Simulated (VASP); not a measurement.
Wanted: the native input for a VASP 6.6.1 run.

```yaml
Task: single point
Functional: PBEsol
Potentials_or_basis: VASP PAW PBE potentials, release 64 (Mo_sv)
Cutoff: 520 eV
k_mesh: 18 × 18 × 18
Occupations: gaussian, width 0.15 eV
Spin: no spin polarisation
Dipole_correction: no
Further_INCAR_settings: ALGO = Fast; EDIFF = 1e-06; NBANDS = 13
```

The structure of Mo lies in POSCAR:

```
Mo
1.0
    2.8038981571      0.0000000000      0.0000000000
   -1.4019490786      2.4282470337      0.0000000000
    0.0000000000      0.0000000000      2.4913011825
Mo
1
Direct
    0.0000000000      0.0000000000      0.5000000000
```

This isn't the form of Mo at room conditions, which is bcc.

This cell differs from its parent crystal: strain +0.025 along x and y, -0.025 along z.

The input as run:

INCAR

```
PREC = Accurate
ENCUT = 520
EDIFF = 1E-6
ISMEAR = 0
SIGMA = 0.15
LREAL = False
LASPH = True
NELM = 60
ALGO = Fast
ISIF = 2
LWAVE = False
LCHARG = False
GGA = PS
NBANDS = 13
```

KPOINTS

```
regular mesh
0
Gamma
  18 18 18
```

Potentials or basis: VASP PAW PBE potentials, release 64 (Mo_sv).

Command:

```bash
$ cat potpaw_PBE.64/Mo_sv/POTCAR > POTCAR
$ mpirun -np 1 vasp_std > vasp.out
```

It gave:

```
Pressure               : -7.9 GPa
Band gap on the k mesh : zero (bands 7 and 8 overlap by 1.70 eV)
```

Caveat: the cell differs from its parent crystal (strain +0.025 along x and y, -0.025 along z); the stress differs along the axes, from -10 to -4 GPa; the PAW data sets were made with another functional, which shifts forces and pressure a little.

Run time: 30 s on 1 thread of Intel(R) Xeon(R) Platinum 8559C (Emerald Rapids), with other jobs on the host, peak memory 0.19 GiB.
